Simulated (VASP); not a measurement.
Set up this calculation in VASP 6.6.1, as the native input.

* Task: single point
* Functional: revPBE
* Potentials or basis: VASP PAW PBE potentials, release 64 (Hf_pv, In_d, Si, O)
* Cutoff: 520 eV
* k mesh: 6 × 6 × 3
* Occupations: fermi-dirac, width 0.05 eV
* Spin: no spin polarisation
* Dipole correction: no
* Further INCAR settings: ALGO = Normal; EDIFF = 1e-06; NBANDS = 63

The structure of HfIn4SiO6 lies in POSCAR:

```
HfIn4SiO6
1.0
    5.2774300000      0.0000000000      0.0000000000
   -2.6387200000      4.5703900000      0.0000000000
    0.0000000000      0.0000000000     10.5590500000
Hf In Si O
1 4 1 6
Direct
    0.6666700000      0.3333300000      0.0000000000
    0.0000000000      0.0000000000      0.3044600000
    0.0000000000      0.0000000000      0.6955400000
    0.3333300000      0.6666700000      0.7891900000
    0.3333300000      0.6666700000      0.2108100000
    0.0000000000      0.0000000000      0.0000000000
    0.9730000000      0.7049600000      0.8997200000
    0.2950400000      0.0270000000      0.1002800000
    0.2950400000      0.2680400000      0.8997200000
    0.7319600000      0.7049600000      0.1002800000
    0.7319600000      0.0270000000      0.8997200000
    0.9730000000      0.2680400000      0.1002800000
```

These files were run (other wordings do the same):

INCAR

```
SYSTEM = HfIn4SiO6
  PREC = Accurate
  ENCUT = 520
  EDIFF = 1E-6
  ISMEAR = -1
  SIGMA = 0.05
  LREAL = .FALSE.
  LASPH = .TRUE.
  NELM = 60
  ALGO = Normal
  ISIF = 2
  LWAVE = .FALSE.
  LCHARG = .FALSE.
  GGA = RE
  NBANDS = 63
```

KPOINTS

```
regular mesh
0
G
  6 6 3
  0 0 0
```

Potentials or basis: VASP PAW PBE potentials, release 64 (Hf_pv, In_d, Si, O).

The run is started by

```console
$ cat potpaw_PBE.64/Hf_pv/POTCAR potpaw_PBE.64/In_d/POTCAR potpaw_PBE.64/Si/POTCAR potpaw_PBE.64/O/POTCAR > POTCAR
$ mpirun -np 1 vasp_std > vasp.out
```

Results of the run:

```
Pressure               : 1.2 GPa
Largest force          : 0.165 eV/Å
Band gap on the k mesh : 0.10 eV (least direct gap 1.72 eV)
```

Caveat: semilocal functionals underestimate gaps, and a narrow one can read as zero; the PAW data sets were made with another functional, which shifts forces and pressure a little; spin-orbit coupling is left out, which moves the levels of the heavy elements.

It took 19 min on 1 thread of AMD EPYC (Zen 3) (shared host), peak memory 0.63 GiB.
